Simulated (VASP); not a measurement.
# K (I4/mmm) in VASP: single point with PBEsol

Aim: the single point of K with PBEsol.

Program: VASP 6.6.1. These are calculated values, not measurements. Logs are shortened: lines on timing, memory, paths and dates and some standing lists are left out, and cuts for length are marked.

### Step 1. The cell of the first run

Symmetry: I4/mmm, No. 139, tetragonal system. The conventional cell has a = 5.304 Å, b = 5.304 Å, c = 4.991 Å, α = 90.00°, β = 90.00°, γ = 90.00°.

### Step 2. Single point, PBEsol

The input, INCAR:

```
PREC = Accurate
ENCUT = 520
EDIFF = 1E-7
ISMEAR = 0
SIGMA = 0.1
LREAL = F
LASPH = T
NELM = 80
ALGO = Normal
ISIF = 2
LWAVE = F
LCHARG = T
GGA = PS
LELF = T
LVHAR = T
NBANDS = 10
```

The input, KPOINTS:

```
regular mesh
0
Gamma
  12 12 12
```

The input, POSCAR:

```
K
1.0
   -2.6519418901      2.6519418901      2.4956187062
    2.6519418901     -2.6519418901      2.4956187062
    2.6519418901      2.6519418901     -2.4956187062
K
1
Direct
    0.0000000000      0.0000000000      0.0000000000
```

Potentials or basis: VASP PAW PBE potentials, release 64 (K_sv).

Command:

```sh
$ cat potpaw_PBE.64/K_sv/POTCAR > POTCAR
$ mpirun -np 1 vasp_std > vasp.out
```

OUTCAR:

```text
PREC = Accurate
   ENCUT = 520
   EDIFF = 1E-7
   ISMEAR = 0
   LREAL = F
   LASPH = T
   NELM = 80
   ISIF = 2
   GGA = PS

 ion  position               nearest neighbor table
   1  0.000  0.000  0.000-

  LATTYP: Found a body centered tetragonal cell.
 ALAT       =     5.3038837802
 C/A-ratio  =     0.9410533147

  Lattice vectors:

 A1 = (  -2.6519418901,   2.6519418901,   2.4956187062)
 A2 = (   2.6519418901,  -2.6519418901,   2.4956187062)
 A3 = (   2.6519418901,   2.6519418901,  -2.4956187062)

Analysis of symmetry for initial positions (statically):
=====================================================================
 Subroutine PRICEL returns:
 Original cell was already a primitive cell.

 Routine SETGRP: Setting up the symmetry group for a
 body centered tetragonal supercell.

 Subroutine GETGRP returns: Found 16 space group operations
 (whereof 16 operations were pure point group operations)
 out of a pool of 16 trial point group operations.

The static configuration has the point symmetry D_4h.

Analysis of symmetry for dynamics (positions and initial velocities):
=====================================================================
 Subroutine PRICEL returns:
 Original cell was already a primitive cell.

 Routine SETGRP: Setting up the symmetry group for a
 body centered tetragonal supercell.

 Subroutine GETGRP returns: Found 16 space group operations
 (whereof 16 operations were pure point group operations)
 out of a pool of 16 trial point group operations.

The dynamic configuration has the point symmetry D_4h.

 Subroutine INISYM returns: Found 16 space group operations
 (whereof 16 operations are pure point group operations),
 and found     1 'primitive' translations

----------------------------------------------------------------------------------------

                                     Primitive cell

  volume of cell :      70.2047

  direct lattice vectors                    reciprocal lattice vectors
    -2.651941890  2.651941890  2.495618706     0.000000000  0.188541085  0.200351119
     2.651941890 -2.651941890  2.495618706     0.188541085  0.000000000  0.200351119
     2.651941890  2.651941890 -2.495618706     0.188541085  0.188541085  0.000000000

  length of vectors
     4.504853416  4.504853416  4.504853416     0.275115087  0.275115087  0.266637359

  position of ions in fractional coordinates (direct lattice)
[... 80 lines left out ...]
   NSW    =      0    number of steps for IOM
   IBRION =     -1    ionic relax: 0-MD 1-quasi-New 2-CG
   NFREE  =      0    steps in history (QN), initial steepest desc. (CG)
   ISIF   =      2    stress and relaxation
   ISYM   =      2    0-nonsym 1-usesym 2-fastsym
   POTIM  = 0.5000    time-step for ionic-motion
   TEBEG  =    0.0;   TEEND  =   0.0 temperature during run
   PSTRESS=    0.0 pullay stress
   NELECT =       9.0000    total number of electrons
   NUPDOWN=      -1.0000    fix difference up-down
   EMIN   =  10.00;   EMAX   =-10.00  energy-range for DOS
   EFERMI =   0.00;   METHOD = LEGACY
   ISMEAR =     0;   SIGMA  =   0.10  broadening in eV -4-tet -1-fermi 0-gaus
   EFERMI_NEDOS =   21; number of points for ismear=-14 and -15
   IALGO  =     38    algorithm
   IMIX   =      4    mixing-type and parameters
     AMIX     =   0.40;   BMIX     =  1.00
     AMIX_MAG =   1.60;   BMIX_MAG =  1.00
  volume/ion in A,a.u.               =      70.20       473.76
  Fermi-wavevector in a.u.,A,eV,Ry     =   0.825468  1.559908  9.270975  0.681397
  Thomas-Fermi vector in A             =   1.937332
   LORBIT       =      0    0 simple, 1 ext, 2 COOP (PROOUT), +10 PAW based schemes
   GGA     = PS    functional components
   LHFCALC =     F    Hartree Fock is set to
   AEXX    =    0.0000 exact exchange contribution
   IVDW    =     0    specifies the selected vdW correction
   LEPSILON=     F    determine dielectric tensor
   LRPA    =     F    only Hartree local field effects (RPA)
 non-spin polarized calculation
 Gauss-broadening in eV      SIGMA  =   0.10
  energy-cutoff  :      520.00
  volume of cell :       70.20
 maximum number of plane-waves:      1910
 NGX is ok and might be reduce to    36
   NGX = 17   NGY = 17   NGZ = 17

 number of electron       9.0000000 magnetization

 Free energy of the ion-electron system (eV)
  ---------------------------------------------------
  ext. energy  EPLUGINS =         0.00000000
  ---------------------------------------------------
  free energy    TOTEN  =        -1.13425355 eV

  energy without entropy =       -1.13019288  energy(sigma->0) =       -1.13222322

 E-fermi :  -0.0753     XC(G=0):  -5.8135

 val. band max:       -0.0951786852   @ k =   0.5000   0.3333   0.0000
 cond. band min:      -0.0733698280   @ k =   0.3333   0.0833   0.0833
 fundamental gap:      0.0218088572
 Fermi energy:        -0.0752737044

 k-point     1 :       0.0000    0.0000    0.0000
  band No.  band energies     occupation
      1     -32.0306      2.00000
      2     -15.5373      2.00000
      3     -15.5366      2.00000
      4     -15.5366      2.00000
      5      -2.2913      2.00000
      6       4.0696      0.00000
      7       4.3936      0.00000
      8       4.3936      0.00000
      9       5.0089      0.00000
     10       5.4318      0.00000
[... 287 lines left out ...]
 k-point    24 :      -0.4167    0.1667   -0.0000
  band No.  band energies     occupation
      1     -32.0262      2.00000
      2     -15.5976      2.00000
      3     -15.5612      2.00000
      4     -15.5428      2.00000
      5      -0.7160      2.00000
      6       2.2392      0.00000
      7       2.8199      0.00000
      8       4.9307      0.00000
      9       5.0715      0.00000
     10       5.6647      0.00000

 [... further k-points ...]

------------------------ aborting loop because EDIFF is reached ----------------------------------------

  FORCE on cell =-STRESS in cart. coord.  units (eV):
  Direction    XX          YY          ZZ          XY          YZ          ZX
  --------------------------------------------------------------------------------------
  -------------------------------------------------------------------------------------
  Total        0.0106891      0.0106891      0.0195405      0.0000000      0.0000000      0.0000000
  in kB        0.2439416      0.2439416      0.4459445      0.0000000      0.0000000      0.0000000
  external PRESSURE =       0.3112759 kB  Pullay stress =       0.0000000 kB

 VOLUME and BASIS-vectors are now :
 -----------------------------------------------------------------------------
  energy-cutoff  :      520.00
  volume of cell :       70.20
      direct lattice vectors                 reciprocal lattice vectors
    -2.651941890  2.651941890  2.495618706     0.000000000  0.188541085  0.200351119
     2.651941890 -2.651941890  2.495618706     0.188541085  0.000000000  0.200351119
     2.651941890  2.651941890 -2.495618706     0.188541085  0.188541085  0.000000000

 POSITION                                       TOTAL-FORCE (eV/Angst)
 -----------------------------------------------------------------------------------
      0.00000      0.00000      0.00000        -0.000000      0.000000      0.000000
 -----------------------------------------------------------------------------------
    total drift:                               -0.000000      0.000000      0.000000

  FREE ENERGIE OF THE ION-ELECTRON SYSTEM (eV)
  ---------------------------------------------------
  free  energy   TOTEN  =        -1.1342535547 eV

  energy  without entropy=       -1.1301928771  energy(sigma->0) =       -1.13222322
```

Run time: 2.3 min. Hardware: 1 thread of Intel Xeon 8259CL, shared host; peak memory 0.27 GiB.

Results:

- Free energy: -1.1343 eV
- Pressure: 0.0 GPa
- Band gap on the k mesh: zero (an odd number of electrons rules out a gap without spin polarisation)

Caveat: the PAW data sets were made with another functional, which shifts forces and pressure a little.
